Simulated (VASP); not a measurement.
A run of VASP 6.6.1:

Contents of INCAR:

```
PREC     = Accurate       # precision mode
ENCUT    = 520            # plane-wave cutoff, eV
EDIFF    = 1E-6           # SCF threshold, eV
ISMEAR   = 0              # smearing method
SIGMA    = 0.15           # smearing width, eV
LREAL    = Auto         
LASPH    = True           # aspherical terms in the spheres
NELM     = 100            # most SCF steps
ALGO     = Normal         # electronic algorithm
ISIF     = 2              # what is computed and relaxed
LWAVE    = False          # write WAVECAR
LCHARG   = False          # write CHGCAR
GGA      = PE             # functional
IVDW     = 12             # dispersion correction
NBANDS   = 48             # bands
```

Contents of KPOINTS:

```
Automatic mesh
0
Gamma
  3 2 1
```

POSCAR

```
Al18H3C
1.0
    5.7275650000      0.0000000000      0.0000000000
    4.2956740000      7.4403250000      0.0000000000
    0.0000000000      0.0000000000     15.6765370000
Al C H
18 1 3
Direct
    0.1666665958      0.1111111410      0.0637895984
    0.6666666831      0.1111111410      0.0637895984
    0.1666667458      0.4444444295      0.0637895984
    0.6666666585      0.4444444295      0.0637895984
    0.1666666204      0.7777778524      0.0637895984
    0.6666667077      0.7777778524      0.0637895984
   -0.1745099020      0.2233418567      0.2090051521
    0.3295206988      0.2200178084      0.2086252850
   -0.1726810999      0.5566651994      0.2137041491
    0.3253337630      0.5562907534      0.2111274958
   -0.1689884868      0.8850935947      0.2122226356
    0.3249306206      0.8892485207      0.2077891948
   -0.0060617339      0.0034525374      0.3560566980
    0.4820294780      0.0058518949      0.3526963257
   -0.0001220324      0.3246458992      0.3557815734
    0.4957452591      0.3276256078      0.3559367097
    0.0009698130      0.6622905585      0.3639680116
    0.4776805121      0.6734293193      0.3533821277
    0.9140229064      0.6803615433      0.4905827097
    1.1033273633      0.6055375269      0.5264181751
    0.8083290101      0.8215874979      0.5111033770
    0.7846346288      0.6227688979      0.5047159331
```

Potentials or basis: VASP PAW PBE potentials, release 64 (Al, C, H).

The run is started by

```bash
$ cat potpaw_PBE.64/Al/POTCAR potpaw_PBE.64/C/POTCAR potpaw_PBE.64/H/POTCAR > POTCAR
$ mpirun -np 1 vasp_std > vasp.out
```

Hardware: 1 thread of Intel(R) Xeon(R) Platinum 8488C (Sapphire Rapids) (shared host).

Estimate the wall time of this run.

Wall time 8.6 min on 1 thread of Intel(R) Xeon(R) Platinum 8488C (Sapphire Rapids), on a shared host, peak memory 0.72 GiB. Counts: scf iterations 21, k points 4.
